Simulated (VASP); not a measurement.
# ZrN2 (P-3m1) in VASP: notebook

ZrN2 is run at these levels: PBE+D3(BJ); tasks: single point, relaxation of cell and atoms.

Program: VASP 6.6.1. These are calculated values, not measurements. Logs are shortened: lines on timing, memory, paths and dates and some standing lists are left out, and cuts for length are marked.

## Step 1: The cell of the first run

It takes space group P-3m1 (No. 164, trigonal). Conventional cell: a = 3.385 Å, b = 3.385 Å, c = 3.894 Å, α = 90.00°, β = 90.00°, γ = 120.00°. Within 2.9 Å of Zr (site symmetry -3m) lie 6 N at 2.18 Å. Within 2.9 Å of N (site symmetry 3m) lie 3 Zr at 2.18 Å and 6 N at 2.74 to 2.78 Å.

## Step 2: Single point, PBE+D3(BJ)

Input file INCAR:

```
  PREC = Accurate
  ENCUT = 520
  EDIFF = 1E-7
  ISMEAR = 0
  SIGMA = 0.1
  LREAL = False
  LASPH = True
  NELM = 60
  ALGO = Normal
  ISIF = 2
  LWAVE = False
  LCHARG = True
  GGA = PE
  IVDW = 12
  LELF = True
  LVHAR = True
  NBANDS = 18
```

Input file KPOINTS:

```
Automatic mesh
0
Gamma
  12 12 10
```

Input file POSCAR:

```
ZrN2
1.0
    3.3845706398      0.0000000000      0.0000000000
   -1.6922853199      2.9311241550      0.0000000000
    0.0000000000      0.0000000000      3.8938424637
Zr N
1 2
Direct
    0.0000000000      0.0000000000      0.0000000000
    0.6666666667      0.3333333333      0.7536449882
    0.3333333333      0.6666666667      0.2463550118
```

Potentials or basis: VASP PAW PBE potentials, release 64 (Zr_sv, N).

On the command line:

```sh
> cat potpaw_PBE.64/Zr_sv/POTCAR potpaw_PBE.64/N/POTCAR > POTCAR
> mpirun -np 1 vasp_std > vasp.out
```

OUTCAR:

```text
PREC = Accurate
   ENCUT = 520
   EDIFF = 1E-7
   ISMEAR = 0
   LREAL = False
   LASPH = True
   NELM = 60
   ISIF = 2
   GGA = PE
   IVDW = 12
 IVDW          = 12

 ion  position               nearest neighbor table
   1  0.000  0.000  0.000-   2 2.18   3 2.18   2 2.18   3 2.18   2 2.18   3 2.18
   2  0.667  0.333  0.754-   1 2.18   1 2.18   1 2.18
   3  0.333  0.667  0.246-   1 2.18   1 2.18   1 2.18

  LATTYP: Found a hexagonal cell.
 ALAT       =     3.3845706398
 C/A-ratio  =     1.1504686644

  Lattice vectors:

 A1 = (   3.3845706398,   0.0000000000,   0.0000000000)
 A2 = (  -1.6922853199,   2.9311241550,   0.0000000000)
 A3 = (   0.0000000000,   0.0000000000,   3.8938424637)

Analysis of symmetry for initial positions (statically):
=====================================================================
 Subroutine PRICEL returns:
 Original cell was already a primitive cell.

 Routine SETGRP: Setting up the symmetry group for a
 hexagonal supercell.

 Subroutine GETGRP returns: Found 12 space group operations
 (whereof 12 operations were pure point group operations)
 out of a pool of 24 trial point group operations.

The static configuration has the point symmetry D_3d.

Analysis of symmetry for dynamics (positions and initial velocities):
=====================================================================
 Subroutine PRICEL returns:
 Original cell was already a primitive cell.

 Routine SETGRP: Setting up the symmetry group for a
 hexagonal supercell.

 Subroutine GETGRP returns: Found 12 space group operations
 (whereof 12 operations were pure point group operations)
 out of a pool of 24 trial point group operations.

The dynamic configuration has the point symmetry D_3d.

 Subroutine INISYM returns: Found 12 space group operations
 (whereof 12 operations are pure point group operations),
 and found     1 'primitive' translations

----------------------------------------------------------------------------------------

                                     Primitive cell

  volume of cell :      38.6292

  direct lattice vectors                    reciprocal lattice vectors
     3.384570640  0.000000000  0.000000000     0.295458451  0.170583016  0.000000000
    -1.692285320  2.931124155  0.000000000     0.000000000  0.341166033  0.000000000
     0.000000000  0.000000000  3.893842464     0.000000000  0.000000000  0.256815731

  length of vectors
     3.384570640  3.384570640  3.893842464     0.341166033  0.341166033  0.256815731

  position of ions in fractional coordinates (direct lattice)
     0.000000000  0.000000000  0.000000000
     0.666666667  0.333333333  0.753644988
     0.333333333  0.666666667  0.246355012

  ion indices of the primitive-cell ions
   primitive index   ion index
                 1           1
                 2           2
                 3           3

----------------------------------------------------------------------------------------

 KPOINTS: Automatic mesh

Automatic generation of k-mesh.
 Grid dimensions read from file:
 generate k-points for:   12   12   10

 Generating k-lattice:

  Cartesian coordinates                     Fractional coordinates (reciprocal lattice)
     0.024621538  0.014215251  0.000000000     0.083333333  0.000000000  0.000000000
     0.000000000  0.028430503  0.000000000     0.000000000  0.083333333  0.000000000
     0.000000000  0.000000000  0.025681573     0.000000000  0.000000000  0.100000000

  Length of vectors
     0.028430503  0.028430503  0.025681573

  Shift w.r.t. Gamma in fractional coordinates (k-lattice)
     0.000000000  0.000000000  0.000000000

 Subroutine IBZKPT returns following result:
 ===========================================

 Found    162 irreducible k-points:

 Following reciprocal coordinates:
            Coordinates               Weight
  0.000000  0.000000  0.000000      1.000000
  0.083333 -0.000000  0.000000      6.000000
  0.166667  0.000000  0.000000      6.000000
  0.250000  0.000000  0.000000      6.000000
  0.333333  0.000000  0.000000      6.000000
  0.416667  0.000000  0.000000      6.000000
[... 16 lines left out ...]
  0.166667  0.000000  0.100000      6.000000
  0.000000  0.166667  0.100000      6.000000
 [... further k-points ...]
   k-points           NKPTS =    162   k-points in BZ     NKDIM =    162   number of bands    NBANDS=     18
   number of dos      NEDOS =    301   number of ions     NIONS =      3
   total plane-waves  NPLWV =  23520
   dimension x,y,z NGX =    28 NGY =   28 NGZ =   30
   dimension x,y,z NGXF=    56 NGYF=   56 NGZF=   60
   ions per type =               1   2
   NGX,Y,Z   is equivalent  to a cutoff of  13.75, 13.75, 12.81 a.u.
   NGXF,Y,Z  is equivalent  to a cutoff of  27.51, 27.51, 25.62 a.u.
 SYSTEM =  unknown system
   PREC   = accura    normal or accurate (medium, high low for compatibility)
   ISTART =      0    job   : 0-new  1-cont  2-samecut
   ICHARG =      2    charge: 1-file 2-atom 10-const
   ISPIN  =      1    spin polarized calculation?
   LNONCOLLINEAR =      F non collinear calculations
   LSORBIT =      F    spin-orbit coupling
   LASPH  =      T    aspherical Exc in radial PAW
   ENCUT  =  520.0 eV  38.22 Ry    6.18 a.u.   6.29  6.29  7.24*2*pi/ulx,y,z
   NELM   =     60;   NELMIN=  2; NELMDL= -5     # of ELM steps
   EDIFF  = 0.1E-06   stopping-criterion for ELM
   LREAL  =      F    real-space projection
   EDIFFG = 0.1E-05   stopping-criterion for IOM
   NSW    =      0    number of steps for IOM
   IBRION =     -1    ionic relax: 0-MD 1-quasi-New 2-CG
   NFREE  =      0    steps in history (QN), initial steepest desc. (CG)
   ISIF   =      2    stress and relaxation
   ISYM   =      2    0-nonsym 1-usesym 2-fastsym
   POTIM  = 0.5000    time-step for ionic-motion
   TEBEG  =    0.0;   TEEND  =   0.0 temperature during run
   PSTRESS=    0.0 pullay stress
   NELECT =      22.0000    total number of electrons
   NUPDOWN=      -1.0000    fix difference up-down
   EMIN   =  10.00;   EMAX   =-10.00  energy-range for DOS
   EFERMI =   0.00;   METHOD = LEGACY
   ISMEAR =     0;   SIGMA  =   0.10  broadening in eV -4-tet -1-fermi 0-gaus
   EFERMI_NEDOS =   21; number of points for ismear=-14 and -15
   IALGO  =     38    algorithm
   IMIX   =      4    mixing-type and parameters
     AMIX     =   0.40;   BMIX     =  1.00
     AMIX_MAG =   1.60;   BMIX_MAG =  1.00
  volume/ion in A,a.u.               =      12.88        86.89
  Fermi-wavevector in a.u.,A,eV,Ry     =   1.356991  2.564341 25.054106  1.841425
  Thomas-Fermi vector in A             =   2.483947
   LORBIT       =      0    0 simple, 1 ext, 2 COOP (PROOUT), +10 PAW based schemes
   GGA     = PE    functional components
   LHFCALC =     F    Hartree Fock is set to
   AEXX    =    0.0000 exact exchange contribution
   IVDW    =    12    specifies the selected vdW correction
   LEPSILON=     F    determine dielectric tensor
   LRPA    =     F    only Hartree local field effects (RPA)
 non-spin polarized calculation
 Gauss-broadening in eV      SIGMA  =   0.10
  energy-cutoff  :      520.00
  volume of cell :       38.63
 maximum number of plane-waves:      1064
 NGX is ok and might be reduce to    28
   NGX = 13   NGY = 13   NGZ = 15

 number of electron      22.0000000 magnetization

 Free energy of the ion-electron system (eV)
  ---------------------------------------------------
  ext. energy  EPLUGINS =         0.00000000
  ---------------------------------------------------
  free energy    TOTEN  =       -24.97431542 eV

  energy without entropy =      -24.96030416  energy(sigma->0) =      -24.96730979

 E-fermi :   5.8157     XC(G=0): -11.1365

 val. band max:        5.8110644195   @ k =   0.4167   0.0833   0.2000
 cond. band min:       5.8246124982   @ k =   0.3333   0.1667   0.0000
 fundamental gap:      0.0135480787
 Fermi energy:         5.8156754574

 k-point     1 :       0.0000    0.0000    0.0000
  band No.  band energies     occupation
      1     -41.9157      2.00000
      2     -20.1099      2.00000
      3     -19.7413      2.00000
      4     -19.7413      2.00000
      5      -8.3728      2.00000
      6      -5.1221      2.00000
[... 10 lines left out ...]
     17      14.8717      0.00000
     18      14.8735      0.00000

 k-point     2 :       0.0833   -0.0000    0.0000
  band No.  band energies     occupation
      1     -41.9115      2.00000
      2     -20.1010      2.00000
      3     -19.7964      2.00000
      4     -19.7514      2.00000
      5      -8.2532      2.00000
      6      -5.2495      2.00000
[... 10 lines left out ...]
     17      14.8163      0.00000
     18      14.8206      0.00000

 k-point     3 :       0.1667    0.0000    0.0000
  band No.  band energies     occupation
      1     -41.8999      2.00000
      2     -20.0772      2.00000
      3     -19.9422      2.00000
      4     -19.7788      2.00000
      5      -7.9266      2.00000
      6      -5.5644      2.00000
[... 10 lines left out ...]
     17      14.7368      0.00000
     18      15.3878      0.00000

 k-point     4 :       0.2500    0.0000    0.0000
  band No.  band energies     occupation
      1     -41.8839      2.00000
      2     -20.1388      2.00000
      3     -20.0387      2.00000
      4     -19.8159      2.00000
      5      -7.4879      2.00000
      6      -5.9206      2.00000
[... 375 lines left out ...]
      4     -19.7508      2.00000
      5      -8.1974      2.00000
      6      -5.3264      2.00000
[... 10 lines left out ...]
     17      14.7669      0.00000
     18      15.1317      0.00000

 k-point    23 :       0.1667    0.0000    0.1000
  band No.  band energies     occupation
      1     -41.8995      2.00000
      2     -20.0860      2.00000
      3     -19.9407      2.00000
      4     -19.7783      2.00000
      5      -7.8621      2.00000
      6      -5.6532      2.00000
[... 10 lines left out ...]
     17      14.9949      0.00000
     18      15.3822      0.00000

 k-point    24 :       0.0000    0.1667    0.1000
  band No.  band energies     occupation
      1     -41.8995      2.00000
      2     -20.0852      2.00000
      3     -19.9417      2.00000
      4     -19.7782      2.00000
      5      -7.8880      2.00000
      6      -5.5944      2.00000
[... 10 lines left out ...]
     17      14.5868      0.00000
     18      15.7318      0.00000

 [... further k-points ...]

------------------------ aborting loop because EDIFF is reached ----------------------------------------

 Edisp (eV)   -0.79767

 E8    (eV) :    -0.3363

  FORCE on cell =-STRESS in cart. coord.  units (eV):
  Direction    XX          YY          ZZ          XY          YZ          ZX
  --------------------------------------------------------------------------------------
  -------------------------------------------------------------------------------------
  Total       0.08458     0.08458     0.01303     0.00000     0.00000     0.00000
  in kB       3.50798     3.50798     0.54042     0.00000     0.00000     0.00000
  external pressure =        2.52 kB  Pullay stress =        0.00 kB

 VOLUME and BASIS-vectors are now :
 -----------------------------------------------------------------------------
  energy-cutoff  :      520.00
  volume of cell :       38.63
      direct lattice vectors                 reciprocal lattice vectors
     3.384570640  0.000000000  0.000000000     0.295458451  0.170583016  0.000000000
    -1.692285320  2.931124155  0.000000000     0.000000000  0.341166033  0.000000000
     0.000000000  0.000000000  3.893842464     0.000000000  0.000000000  0.256815731

 POSITION                                       TOTAL-FORCE (eV/Angst)
 -----------------------------------------------------------------------------------
      0.00000      0.00000      0.00000        -0.000000      0.000000      0.000000
      1.69229      0.97704      2.93457         0.000000     -0.000000     -0.016290
     -0.00000      1.95408      0.95927         0.000000      0.000000      0.016290
 -----------------------------------------------------------------------------------
    total drift:                                0.000000     -0.000000      0.000000

  FREE ENERGIE OF THE ION-ELECTRON SYSTEM (eV)
  ---------------------------------------------------
  free  energy   TOTEN  =       -25.7719853140 eV

  energy  without entropy=      -25.7579740503  energy(sigma->0) =      -25.76497968
```

Run time: 79 s. Hardware: 1 thread of Intel Xeon Platinum 8375C at 2.90GHz (Ice Lake), shared host; peak memory 0.25 GiB.

Results:

```
Free energy                : -25.7720 eV
Pressure                   : 0.3 GPa
Largest force              : 0.016 eV/Å
Band gap on the k mesh     : zero (band 11 reaches 6.31 eV, above the bottom of band 12 at 5.03 eV)
Dispersion energy per atom : -0.266 eV
```

Forces on the atoms (eV/Å):
```
Zr   0.000  0.000  0.000
N    0.000  0.000 -0.016
N    0.000  0.000  0.016
```

Caveat: pairwise dispersion overbinds metals, which lowers pressure and volume.

## Step 3: Relaxation of cell and atoms, PBE+D3(BJ)

This run uses another cell than the first one, of 12.77 Å³/atom, 0.992 times its volume.

Input file INCAR:

```
SYSTEM = ZrN2
  PREC = Accurate
  ENCUT = 600
  EDIFF = 1E-6
  ISMEAR = 0
  SIGMA = 0.1
  LREAL = .False.
  LASPH = .True.
  NELM = 60
  ALGO = Normal
  ISIF = 3
  LWAVE = .False.
  LCHARG = .False.
  GGA = PE
  IVDW = 12
  IBRION = 2
  NSW = 90
  EDIFFG = -0.025
```

Input file KPOINTS:

```
Automatic mesh
0
Gamma
  12 12 10
  0 0 0
```

Input file POSCAR:

```
ZrN2
1.0
    3.3884289349      0.0000000000      0.0000000000
   -1.6942144675      2.9344655366      0.0000000000
    0.0000000000      0.0000000000      3.8541106503
Zr N
1 2
Direct
    0.0000000000      0.0000000000      0.0000000000
    0.6666666667      0.3333333333      0.7512952202
    0.3333333333      0.6666666667      0.2487047798
```

Potentials or basis: VASP PAW PBE potentials, release 64 (Zr_sv, N).

On the command line:

```sh
> cat potpaw_PBE.64/Zr_sv/POTCAR potpaw_PBE.64/N/POTCAR > POTCAR
> mpirun -np 1 vasp_std > vasp.out
```

OUTCAR:

```text
SYSTEM = ZrN2
   PREC = Accurate
   ENCUT = 600
   EDIFF = 1E-6
   ISMEAR = 0
   LREAL = .False.
   LASPH = .True.
   NELM = 60
   ISIF = 3
   GGA = PE
   IVDW = 12
   IBRION = 2
   NSW = 90
   EDIFFG = -0.025
 IVDW          = 12

 ion  position               nearest neighbor table
   1  0.000  0.000  0.000-   2 2.18   3 2.18   2 2.18   3 2.18   2 2.18   3 2.18
   2  0.667  0.333  0.751-   1 2.18   1 2.18   1 2.18
   3  0.333  0.667  0.249-   1 2.18   1 2.18   1 2.18

  LATTYP: Found a hexagonal cell.
 ALAT       =     3.3884289349
 C/A-ratio  =     1.1374329296

  Lattice vectors:

 A1 = (   3.3884289349,   0.0000000000,   0.0000000000)
 A2 = (  -1.6942144675,   2.9344655366,   0.0000000000)
 A3 = (   0.0000000000,   0.0000000000,   3.8541106503)

Analysis of symmetry for initial positions (statically):
=====================================================================
 Subroutine PRICEL returns:
 Original cell was already a primitive cell.

 Routine SETGRP: Setting up the symmetry group for a
 hexagonal supercell.
[... 185 lines left out ...]
      7       1.7199      2.00000
      8       2.1487      2.00000
      9       2.1487      2.00000
     10       6.4370      0.00000
     11       6.4370      0.00000
     12       7.2317      0.00000
     13       9.6946      0.00000
     14       9.6946      0.00000
[... 401 lines left out ...]
      2     -19.9925      2.00000
      3     -19.8498      2.00000
      4     -19.6881      2.00000
      5      -7.8109      2.00000
      6      -5.4636      2.00000
      7       1.9740      2.00000
      8       2.4534      2.00000
      9       3.1444      2.00000
     10       4.9333      2.00000
     11       6.1065      0.03215
     12       6.8246      0.00000
     13       9.9720      0.00000
     14      10.0958      0.00000
     15      10.7308      0.00000

 [... further k-points ...]

------------------------ aborting loop because EDIFF is reached ----------------------------------------

 Edisp (eV)   -0.80446

 E8    (eV) :    -0.3392

  FORCE on cell =-STRESS in cart. coord.  units (eV):
  Direction    XX          YY          ZZ          XY          YZ          ZX
  --------------------------------------------------------------------------------------
  -------------------------------------------------------------------------------------
  Total      -0.03235    -0.03235     0.05554     0.00000     0.00000    -0.00000
  in kB      -1.35240    -1.35240     2.32182     0.00000     0.00000    -0.00000
  external pressure =       -0.13 kB  Pullay stress =        0.00 kB

 VOLUME and BASIS-vectors are now :
 -----------------------------------------------------------------------------
  energy-cutoff  :      600.00
  volume of cell :       38.32
      direct lattice vectors                 reciprocal lattice vectors
     3.388428935  0.000000000  0.000000000     0.295122022  0.170388779  0.000000000
    -1.694214467  2.934465537  0.000000000     0.000000000  0.340777558  0.000000000
     0.000000000  0.000000000  3.854110650     0.000000000  0.000000000  0.259463230

 POSITION                                       TOTAL-FORCE (eV/Angst)
 -----------------------------------------------------------------------------------
      0.00000      0.00000      0.00000         0.000000      0.000000      0.000000
      1.69421      0.97816      2.89557         0.000000     -0.000000      0.020411
     -0.00000      1.95631      0.95854        -0.000000      0.000000     -0.020411
 -----------------------------------------------------------------------------------
    total drift:                               -0.000000      0.000000      0.000000

  FREE ENERGIE OF THE ION-ELECTRON SYSTEM (eV)
  ---------------------------------------------------
  free  energy   TOTEN  =       -25.7741066537 eV

  energy  without entropy=      -25.7602069843  energy(sigma->0) =      -25.76715682

 reached required accuracy - stopping structural energy minimisation
```

Wall time 66 s (1 thread of Intel Xeon Platinum 8375C at 2.90GHz (Ice Lake), shared host); peak memory 0.26 GiB.

What came out:

| Item | Value |
| --- | --- |
| Free energy | -25.7741 eV |
| Pressure after relaxing | 0.0 GPa |
| Largest force after relaxing | 0.020 eV/Å |
| Band gap on the k mesh | zero (band 11 reaches 6.44 eV, above the bottom of band 12 at 5.20 eV) |
| Dispersion energy per atom | -0.268 eV |

Forces on the atoms (eV/Å):
```
Zr   0.000  0.000  0.000
N    0.000  0.000  0.020
N    0.000  0.000 -0.020
```

Final structure:
```
CELL_PARAMETERS angstrom
3.38843 0.00000 0.00000
-1.69421 2.93447 0.00000
0.00000 0.00000 3.85411
ATOMIC_POSITIONS crystal
Zr 0.00000 0.00000 0.00000
N 0.66667 0.33333 0.75130
N 0.33333 0.66667 0.24870
```

Caveat: the relaxation stopped at its first step, so nothing moved; pairwise dispersion overbinds metals, which lowers pressure and volume.
